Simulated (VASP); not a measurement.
Here is a VASP 6.6.1 calculation.

Contents of INCAR:

```
SYSTEM = Bi
PREC     = Accurate       ! precision mode
ENCUT    = 500            ! plane-wave cutoff, eV
EDIFF    = 1E-7           ! SCF threshold, eV
ISMEAR   = 1              ! smearing method
SIGMA    = 0.1            ! smearing width, eV
LREAL    = .False.        ! projectors in reciprocal space
LASPH    = .True.         ! aspherical terms in the spheres
NELM     = 120            ! most SCF steps
ALGO     = Normal         ! electronic algorithm
ISIF     = 3              ! what is computed and relaxed
LWAVE    = .False.        ! write WAVECAR
LCHARG   = .False.        ! write CHGCAR
GGA      = PS             ! functional
IBRION   = 2              ! ionic algorithm
NSW      = 60             ! ionic steps
EDIFFG   = -0.03          ! ionic threshold
GGA_COMPAT= .False.      
NELMIN   = 4
```

Contents of KPOINTS:

```
Automatic mesh
0
Gamma
  14 14 14
  0 0 0
```

The input POSCAR:

```
Bi
1.0
   -1.9814310000      1.9814310000      1.9814310000
    1.9814310000     -1.9814310000      1.9814310000
    1.9814310000      1.9814310000     -1.9814310000
Bi
1
Direct
    0.0000000000      0.0000000000      0.0000000000
```

Potentials or basis: VASP PAW PBE potentials, release 64 (Bi_d).

The run is started by

```console
$ cat potpaw_PBE.64/Bi_d/POTCAR > POTCAR
$ mpirun -np 1 vasp_std > vasp.out
```

Problem. Predict the space group after relaxing (to 0.1 Å).

Solution. Im-3m (No. 229).

Problem. Estimate the relaxed volume.

Solution. 29.89 Å³/atom.

Step by step:
```
step  energy change (eV)  largest force (eV/Å)  pressure (GPa)  volume (Å³)
   1              0.0000                0.0000           -2.18        31.12
   2             -0.0060                0.0000            1.34        29.25
   3             -0.0086                0.0000           -0.01        29.89
```

Caveat: the PAW data sets were made with another functional, which shifts forces and pressure a little.

Timing: the PBEsol cell relaxation behind this took 67 s of wall time on one MPI rank of Intel Xeon 8481C. The host was shared with other jobs.
